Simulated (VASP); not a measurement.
# HF (F-43m) in VASP: notebook

The runs below take HF through single point, relaxation of cell and atoms, with r2SCAN+rVV10.

All numbers are computed with VASP 6.6.1; they aren't measurements. Logs are shortened: lines on timing, memory, paths and dates and some standing lists are left out, and cuts for length are marked.

**1. The cell of the first run**

Symmetry: F-43m, No. 216, cubic system. Conventional cell: a = 3.451 Å, b = 3.451 Å, c = 3.451 Å, α = 90.00°, β = 90.00°, γ = 90.00°. Within 2.0 Å of H (site symmetry -43m) lie 4 F at 1.49 Å. F (site symmetry -43m) has 4 H at 1.49 Å within 2.0 Å.

**2. Single point, r2SCAN+rVV10**

POSCAR

```
HF
1.0
    0.0000000000      1.7253995237      1.7253995237
    1.7253995237      0.0000000000      1.7253995237
    1.7253995237      1.7253995237      0.0000000000
H F
1 1
Direct
    0.0000000000      0.0000000000      0.0000000000
    0.7500000000      0.7500000000      0.7500000000
```

INCAR.step1

```
ALGO = Normal
EDIFF = 1E-5
ENCUT = 660
GGA = PE
GGA_COMPAT = False
ISMEAR = -1
LASPH = True
LCHARG = False
LREAL = False
LWAVE = True
NBANDS = 11
NELM = 120
PREC = Accurate
SIGMA = 0.03
```

INCAR.step2

```
ALGO = Normal
BPARAM = 11.95
CPARAM = 0.0093
EDIFF = 1E-6
ENCUT = 660
GGA_COMPAT = False
ISIF = 2
ISMEAR = -1
ISTART = 1
IVDW_NL = 2
LASPH = True
LCHARG = False
LMIXTAU = True
LREAL = False
LUSE_VDW = True
LWAVE = False
METAGGA = R2SCAN
NBANDS = 11
NELM = 120
PREC = Accurate
SIGMA = 0.03
```

KPOINTS

```
k-points
0
Gamma
  14 14 14
```

Potentials or basis: VASP PAW PBE potentials, release 64 (H, F).

Run with:

```console
cat potpaw_PBE.64/H/POTCAR potpaw_PBE.64/F/POTCAR > POTCAR
cp INCAR.step1 INCAR
mpirun -np 1 vasp_std > vasp.out
cp INCAR.step2 INCAR
mpirun -np 1 vasp_std > vasp.out
```

OUTCAR:

```text
BPARAM = 11.95
   EDIFF = 1E-6
   ENCUT = 660
   ISIF = 2
   ISMEAR = -1
   ISTART = 1
   IVDW_NL = 2
   LASPH = True
   LREAL = False
   METAGGA = R2SCAN
   NELM = 120
   PREC = Accurate

 ion  position               nearest neighbor table
   1  0.000  0.000  0.000-
   2  0.750  0.750  0.750-

  LATTYP: Found a face centered cubic cell.
 ALAT       =     3.4507990474

  Lattice vectors:

 A1 = (   0.0000000000,   1.7253995237,   1.7253995237)
 A2 = (   1.7253995237,   0.0000000000,   1.7253995237)
 A3 = (   1.7253995237,   1.7253995237,   0.0000000000)

Analysis of symmetry for initial positions (statically):
=====================================================================
 Subroutine PRICEL returns:
 Original cell was already a primitive cell.

 Routine SETGRP: Setting up the symmetry group for a
 face centered cubic supercell.

 Subroutine GETGRP returns: Found 24 space group operations
 (whereof 24 operations were pure point group operations)
 out of a pool of 48 trial point group operations.

The static configuration has the point symmetry T_d .

Analysis of symmetry for dynamics (positions and initial velocities):
=====================================================================
 Subroutine PRICEL returns:
 Original cell was already a primitive cell.

 Routine SETGRP: Setting up the symmetry group for a
 face centered cubic supercell.

 Subroutine GETGRP returns: Found 24 space group operations
 (whereof 24 operations were pure point group operations)
 out of a pool of 48 trial point group operations.

The dynamic configuration has the point symmetry T_d .

 Subroutine INISYM returns: Found 24 space group operations
 (whereof 24 operations are pure point group operations),
 and found     1 'primitive' translations

----------------------------------------------------------------------------------------

                                     Primitive cell

  volume of cell :      10.2730

  direct lattice vectors                    reciprocal lattice vectors
     0.000000000  1.725399524  1.725399524    -0.289787955  0.289787955  0.289787955
     1.725399524  0.000000000  1.725399524     0.289787955 -0.289787955  0.289787955
     1.725399524  1.725399524  0.000000000     0.289787955  0.289787955 -0.289787955

  length of vectors
     2.440083407  2.440083407  2.440083407     0.501927462  0.501927462  0.501927462

  position of ions in fractional coordinates (direct lattice)
     0.000000000  0.000000000  0.000000000
     0.750000000  0.750000000  0.750000000

  ion indices of the primitive-cell ions
   primitive index   ion index
                 1           1
                 2           2

----------------------------------------------------------------------------------------

 KPOINTS: k-points

Automatic generation of k-mesh.
 Grid dimensions read from file:
 generate k-points for:   14   14   14

 Generating k-lattice:

  Cartesian coordinates                     Fractional coordinates (reciprocal lattice)
    -0.020699140  0.020699140  0.020699140     0.071428571  0.000000000  0.000000000
     0.020699140 -0.020699140  0.020699140     0.000000000  0.071428571  0.000000000
     0.020699140  0.020699140 -0.020699140     0.000000000  0.000000000  0.071428571

  Length of vectors
     0.035851962  0.035851962  0.035851962

  Shift w.r.t. Gamma in fractional coordinates (k-lattice)
     0.000000000  0.000000000  0.000000000

 Subroutine IBZKPT returns following result:
 ===========================================

 Found    104 irreducible k-points:

 Following reciprocal coordinates:
            Coordinates               Weight
  0.000000  0.000000  0.000000      1.000000
  0.071429  0.000000  0.000000      8.000000
  0.142857  0.000000  0.000000      8.000000
  0.214286  0.000000  0.000000      8.000000
  0.285714  0.000000  0.000000      8.000000
  0.357143  0.000000  0.000000      8.000000
[... 16 lines left out ...]
  0.214286  0.142857  0.000000     24.000000
  0.285714  0.142857  0.000000     24.000000
 [... further k-points ...]
   k-points           NKPTS =    104   k-points in BZ     NKDIM =    104   number of bands    NBANDS=     11
   number of dos      NEDOS =    301   number of ions     NIONS =      2
   total plane-waves  NPLWV =   8000
   dimension x,y,z NGX =    20 NGY =   20 NGZ =   20
   dimension x,y,z NGXF=    40 NGYF=   40 NGZF=   40
   ions per type =               1   1
   NGX,Y,Z   is equivalent  to a cutoff of  13.63, 13.63, 13.63 a.u.
   NGXF,Y,Z  is equivalent  to a cutoff of  27.25, 27.25, 27.25 a.u.
 SYSTEM =  unknown system
   PREC   = accura    normal or accurate (medium, high low for compatibility)
   ISTART =      1    job   : 0-new  1-cont  2-samecut
   ICHARG =      0    charge: 1-file 2-atom 10-const
   ISPIN  =      1    spin polarized calculation?
   LNONCOLLINEAR =      F non collinear calculations
   LSORBIT =      F    spin-orbit coupling
   LASPH  =      T    aspherical Exc in radial PAW
   ENCUT  =  660.0 eV  48.51 Ry    6.96 a.u.   5.11  5.11  5.11*2*pi/ulx,y,z
   NELM   =    120;   NELMIN=  2; NELMDL=  0     # of ELM steps
   EDIFF  = 0.1E-05   stopping-criterion for ELM
   LREAL  =      F    real-space projection
   EDIFFG = 0.1E-04   stopping-criterion for IOM
   NSW    =      0    number of steps for IOM
   IBRION =     -1    ionic relax: 0-MD 1-quasi-New 2-CG
   NFREE  =      0    steps in history (QN), initial steepest desc. (CG)
   ISIF   =      2    stress and relaxation
   ISYM   =      2    0-nonsym 1-usesym 2-fastsym
   POTIM  = 0.5000    time-step for ionic-motion
   TEBEG  =    0.0;   TEEND  =   0.0 temperature during run
   PSTRESS=    0.0 pullay stress
   NELECT =       8.0000    total number of electrons
   NUPDOWN=      -1.0000    fix difference up-down
   EMIN   =  10.00;   EMAX   =-10.00  energy-range for DOS
   EFERMI =   0.00;   METHOD = LEGACY
   ISMEAR =    -1;   SIGMA  =   0.03  broadening in eV -4-tet -1-fermi 0-gaus
   EFERMI_NEDOS =   21; number of points for ismear=-14 and -15
   IALGO  =     38    algorithm
   IMIX   =      4    mixing-type and parameters
     AMIX     =   0.40;   BMIX     =  1.00
     AMIX_MAG =   1.60;   BMIX_MAG =  1.00
  volume/ion in A,a.u.               =       5.14        34.66
  Fermi-wavevector in a.u.,A,eV,Ry     =   1.506162  2.846234 30.865162  2.268525
  Thomas-Fermi vector in A             =   2.616916
   LORBIT       =      0    0 simple, 1 ext, 2 COOP (PROOUT), +10 PAW based schemes
   METAGGA = R2SCAN    functional components
   LHFCALC =     F    Hartree Fock is set to
   AEXX    =    0.0000 exact exchange contribution
   IVDW_NL    =     2    kernel type
   BPARAM     =11.9500
   IVDW    =     0    specifies the selected vdW correction
   LEPSILON=     F    determine dielectric tensor
   LRPA    =     F    only Hartree local field effects (RPA)
 non-spin polarized calculation
  energy-cutoff  :      660.00
  volume of cell :       10.27
 maximum number of plane-waves:       411
   NGX = 11   NGY = 11   NGZ = 11

 number of electron       8.0000003 magnetization

 Free energy of the ion-electron system (eV)
  ---------------------------------------------------
  ext. energy  EPLUGINS =         0.00000000
  ---------------------------------------------------
  free energy    TOTEN  =        -8.17612871 eV

  energy without entropy =       -8.17612871  energy(sigma->0) =       -8.17612871

 E-fermi :  -0.1289     XC(G=0): -12.2134

 val. band max:       -0.7261640432   @ k =   0.0000   0.0000   0.0000
 cond. band min:       5.6019899912   @ k =   0.0000   0.0000   0.0000
 fundamental gap:      6.3281540344
 Fermi energy:        -0.1288819878

 k-point     1 :       0.0000    0.0000    0.0000
  band No.  band energies     occupation
      1     -25.0246      2.00000
      2      -0.7262      2.00000
      3      -0.7262      2.00000
      4      -0.7262      2.00000
      5       5.6020      0.00000
      6      24.2741      0.00000
      7      30.3244      0.00000
      8      30.3244      0.00000
      9      30.3244      0.00000
     10      41.9758      0.00000
     11      41.9758      0.00000

 k-point     2 :       0.0714    0.0000    0.0000
  band No.  band energies     occupation
      1     -24.9351      2.00000
      2      -1.2281      2.00000
      3      -0.7541      2.00000
      4      -0.7541      2.00000
      5       6.0302      0.00000
      6      23.2912      0.00000
      7      30.4320      0.00000
      8      30.4320      0.00000
      9      31.3614      0.00000
     10      39.8098      0.00000
     11      39.8098      0.00000

 k-point     3 :       0.1429    0.0000    0.0000
  band No.  band energies     occupation
      1     -24.6765      2.00000
      2      -2.4166      2.00000
      3      -0.8324      2.00000
      4      -0.8324      2.00000
      5       6.9731      0.00000
      6      21.5967      0.00000
      7      30.6243      0.00000
      8      30.6243      0.00000
      9      32.5726      0.00000
     10      38.1701      0.00000
     11      38.1701      0.00000

 k-point     4 :       0.2143    0.0000    0.0000
  band No.  band energies     occupation
      1     -24.2798      2.00000
      2      -3.8487      2.00000
      3      -0.9435      2.00000
      4      -0.9435      2.00000
      5       7.9351      0.00000
      6      20.2249      0.00000
      7      30.5602      0.00000
      8      30.5602      0.00000
      9      32.2068      0.00000
     10      37.6585      0.00000
     11      37.6585      0.00000

 k-point     5 :       0.2857    0.0000    0.0000
  band No.  band energies     occupation
      1     -23.8017      2.00000
      2      -5.2571      2.00000
      3      -1.0636      2.00000
      4      -1.0636      2.00000
      5       8.6247      0.00000
      6      19.4588      0.00000
      7      30.0825      0.00000
      8      30.0825      0.00000
      9      31.2021      0.00000
     10      38.3919      0.00000
     11      38.3919      0.00000
[... 211 lines left out ...]
 k-point    21 :      -0.0714    0.0714    0.0000
  band No.  band energies     occupation
      1     -24.7892      2.00000
      2      -1.8707      2.00000
      3      -0.9197      2.00000
      4      -0.7510      2.00000
      5       6.6158      0.00000
      6      22.2055      0.00000
      7      30.0858      0.00000
      8      30.7753      0.00000
      9      32.7320      0.00000
     10      37.4312      0.00000
     11      38.2768      0.00000

 k-point    22 :       0.1429    0.1429    0.0000
  band No.  band energies     occupation
      1     -24.5609      2.00000
      2      -2.5222      2.00000
      3      -1.0692      2.00000
      4      -1.0692      2.00000
      5       7.3972      0.00000
      6      20.9169      0.00000
      7      30.4446      0.00000
      8      30.4446      0.00000
      9      32.0886      0.00000
     10      35.6652      0.00000
     11      43.5035      0.00000

 k-point    23 :       0.2143    0.1429    0.0000
  band No.  band energies     occupation
      1     -24.2665      2.00000
      2      -3.4415      2.00000
      3      -1.2300      2.00000
      4      -1.2192      2.00000
      5       8.1504      0.00000
      6      19.8639      0.00000
      7      29.1584      0.00000
      8      30.5247      0.00000
      9      31.8668      0.00000
     10      37.2719      0.00000
     11      42.7779      0.00000

 k-point    24 :       0.2857    0.1429    0.0000
  band No.  band energies     occupation
      1     -23.8588      2.00000
      2      -4.5809      2.00000
      3      -1.4247      2.00000
      4      -1.3768      2.00000
      5       8.8971      0.00000
      6      19.0761      0.00000
      7      27.2577      0.00000
      8      30.4534      0.00000
      9      33.0934      0.00000
     10      37.7925      0.00000
     11      42.5331      0.00000

 [... further k-points ...]

------------------------ aborting loop because EDIFF is reached ----------------------------------------

  FORCE on cell =-STRESS in cart. coord.  units (eV):
  Direction    XX          YY          ZZ          XY          YZ          ZX
  --------------------------------------------------------------------------------------
  -------------------------------------------------------------------------------------
  Total       -0.0437048     -0.0437048     -0.0437048     -0.0000000      0.0000000      0.0000000
  in kB       -6.8161695     -6.8161695     -6.8161695     -0.0000000      0.0000000      0.0000000
  external PRESSURE =      -6.8161695 kB  Pullay stress =       0.0000000 kB

 VOLUME and BASIS-vectors are now :
 -----------------------------------------------------------------------------
  energy-cutoff  :      660.00
  volume of cell :       10.27
      direct lattice vectors                 reciprocal lattice vectors
     0.000000000  1.725399524  1.725399524    -0.289787955  0.289787955  0.289787955
     1.725399524  0.000000000  1.725399524     0.289787955 -0.289787955  0.289787955
     1.725399524  1.725399524  0.000000000     0.289787955  0.289787955 -0.289787955

 POSITION                                       TOTAL-FORCE (eV/Angst)
 -----------------------------------------------------------------------------------
      0.00000      0.00000      0.00000        -0.000000     -0.000000     -0.000000
      2.58810      2.58810      2.58810         0.000000      0.000000      0.000000
 -----------------------------------------------------------------------------------
    total drift:                               -0.000000     -0.000000      0.000000

  FREE ENERGIE OF THE ION-ELECTRON SYSTEM (eV)
  ---------------------------------------------------
  free  energy   TOTEN  =        -8.1761287095 eV

  energy  without entropy=       -8.1761287094  energy(sigma->0) =       -8.17612871
```

Wall time 60 s (1 thread of Intel Xeon (Emerald Rapids), shared host); peak memory 0.18 GiB.

What came out:

```
Free energy            : -8.1761 eV
Pressure               : -0.7 GPa
Band gap on the k mesh : 6.33 eV
```

Levels at points of the mesh, in eV from the valence-band top:
```tsv
k point	band 1	band 2	band 3	band 4	band 5	band 6	band 7	band 8	band 9
(0.00, 0.00, 0.00)	-24.30	0.00	0.00	0.00	6.33	25.00	31.05	31.05	31.05
(0.50, 0.00, 0.00)	-22.11	-6.83	-0.54	-0.54	9.81	20.09	29.58	29.58	30.40
(0.50, 0.50, 0.00)	-21.40	-6.58	-1.71	-1.71	10.97	15.80	24.09	33.20	33.20
```

Caveat: the PAW data sets were made with another functional, which shifts forces and pressure a little.

**3. Relaxation of cell and atoms, r2SCAN+rVV10**

This run uses another cell than the first one, of 5.20 Å³/atom.

POSCAR

```
HF
1.0
    0.0000000000      1.7321555861      1.7321555861
    1.7321555861      0.0000000000      1.7321555861
    1.7321555861      1.7321555861      0.0000000000
H F
1 1
Direct
    0.0000000000      0.0000000000      0.0000000000
    0.7500000000      0.7500000000      0.7500000000
```

INCAR.step1

```
  ALGO = Normal
  EDIFF = 1E-5
  EDIFFG = -0.005
  ENCUT = 660
  GGA = PE
  GGA_COMPAT = F
  IBRION = 2
  ISIF = 3
  ISMEAR = -1
  LASPH = T
  LCHARG = F
  LREAL = F
  LWAVE = T
  NELM = 120
  NELMIN = 4
  NSW = 100
  PREC = Accurate
  SIGMA = 0.03
```

INCAR.step2

```
  ALGO = Normal
  BPARAM = 11.95
  CPARAM = 0.0093
  EDIFF = 1E-7
  EDIFFG = -0.01
  ENCUT = 660
  GGA_COMPAT = F
  IBRION = 2
  ISIF = 3
  ISMEAR = -1
  ISTART = 1
  IVDW_NL = 2
  LASPH = T
  LCHARG = F
  LMIXTAU = T
  LREAL = F
  LUSE_VDW = T
  LWAVE = F
  METAGGA = R2SCAN
  NELM = 120
  NELMIN = 4
  NSW = 100
  PREC = Accurate
  SIGMA = 0.03
```

KPOINTS

```
k-points
0
Gamma
  12 12 12
```

Potentials or basis: VASP PAW PBE potentials, release 64 (H, F).

Run with:

```console
cat potpaw_PBE.64/H/POTCAR potpaw_PBE.64/F/POTCAR > POTCAR
cp INCAR.step1 INCAR
mpirun -np 1 vasp_std > vasp.out
cp INCAR.step2 INCAR
mpirun -np 1 vasp_std > vasp.out
```

Run time: 2.7 min. Hardware: 1 thread of Intel Xeon 8481C, shared host; peak memory 0.21 GiB.

Results (log left out):

```
Free energy                           : -8.1770 eV
Relaxed volume                        : 5.12 Å³/atom
Relaxed cell                          : a = 2.437 Å, b = 2.437 Å, c = 2.437 Å, α = 60.00°, β = 60.00°, γ = 60.00°
Space group after relaxing (to 0.1 Å) : F-43m (No. 216)
Energy gained by relaxing             : 0.7 meV/atom
Ionic steps                           : 3
Pressure after relaxing               : 0.0 GPa
Band gap on the k mesh                : 6.36 eV
```

The path:
| step | energy change (eV) | largest force (eV/Å) | pressure (GPa) | volume (Å³) |
| --- | --- | --- | --- | --- |
| 1 | 0.0000 | 0.0000 | -2.59 | 10.39 |
| 2 | -0.0013 | 0.0000 | -0.61 | 10.27 |
| 3 | -0.0013 | 0.0000 | -0.01 | 10.23 |

Final structure:
```xyz
2
Lattice="0.0000 1.7231 1.7231 1.7231 0.0000 1.7231 1.7231 1.7231 0.0000" Properties=species:S:1:pos:R:3 pbc="T T T"
H     0.0000    0.0000    0.0000
F     2.5847    2.5847    2.5847
```

Levels at points of the mesh, in eV from the valence-band top:
```
           k point  band 1  band 2  band 3  band 4  band 5  band 6  band 7  band 8
(0.00, 0.00, 0.00)  -24.33    0.00    0.00    0.00    6.36   25.05   31.09   31.09
(0.50, 0.00, 0.00)  -22.13   -6.86   -0.54   -0.54    9.84   20.14   29.62   29.62
(0.50, 0.50, 0.00)  -21.41   -6.61   -1.72   -1.72   11.00   15.81   24.14   33.28
```

Caveat: the PAW data sets were made with another functional, which shifts forces and pressure a little.
